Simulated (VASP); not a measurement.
## Hf5S3: single point with PBE

Crystal: Hf5S3.

```
Hf S
1.0
     7.42169    0.00000    0.00000
    -3.71085    6.42737    0.00000
     0.00000    0.00000    3.15968
Hf S
5 3
Cartesian
  3.7108 2.1425 1.5798
  0.0000 4.2849 1.5798
  -0.8097 1.4024 1.5798
  1.6193 0.0000 1.5798
  2.9012 5.0250 1.5798
  -2.3902 4.1399 0.0000
  1.3207 2.2874 0.0000
  4.7804 0.0000 0.0000
```

The cell was generated, and may not be a known phase.

| Property | Result |
| --- | --- |
| Program | VASP 6.6.1 |
| Task | single point |
| Functional | PBE |
| Potentials or basis | VASP PAW PBE potentials, release 64 (Hf_pv, S) |
| Cutoff | 500 eV |
| k mesh | 3 × 3 × 4 |
| Occupations | gaussian, width 0.2 eV |
| Spin | no spin polarisation |
| Dipole correction | no |
| Further INCAR settings | ALGO = Normal; EDIFF = 1e-06; NBANDS = 44 |

```yaml
Pressure: -1.0 GPa
Largest_force: 0.120 eV/Å
Band_gap_on_the_k_mesh: zero (bands 34 and 35 overlap by 1.24 eV)
```

Forces on the atoms (eV/Å):
```
Hf   0.000  0.000  0.000
Hf   0.000  0.000  0.000
Hf   0.060 -0.104  0.000
Hf  -0.120  0.000  0.000
Hf   0.060  0.104  0.000
S   -0.025  0.044  0.000
S   -0.025 -0.044  0.000
S    0.051  0.000  0.000
```

Levels at points of the mesh, in eV from the Fermi level:
```tsv
k point	band 30	band 31	band 32	band 33	band 34	band 35	band 36	band 37	band 38	band 39
(0.00, 0.00, 0.00)	-1.48	-1.48	-0.85	-0.68	-0.56	-0.56	-0.08	-0.08	0.37	1.59
(0.00, 0.00, 0.50)	-0.95	-0.95	-0.54	-0.38	-0.38	-0.19	-0.19	0.60	0.60	0.79
```

Run time: 2.1 min on 1 thread of Intel Xeon 8259CL (shared host), peak memory 0.26 GiB.

Caveat: the k points lie up to 0.50 Å⁻¹ apart, too coarse for converged energies and pressures of a metal; spin-orbit coupling is left out, which moves the levels of the heavy elements.
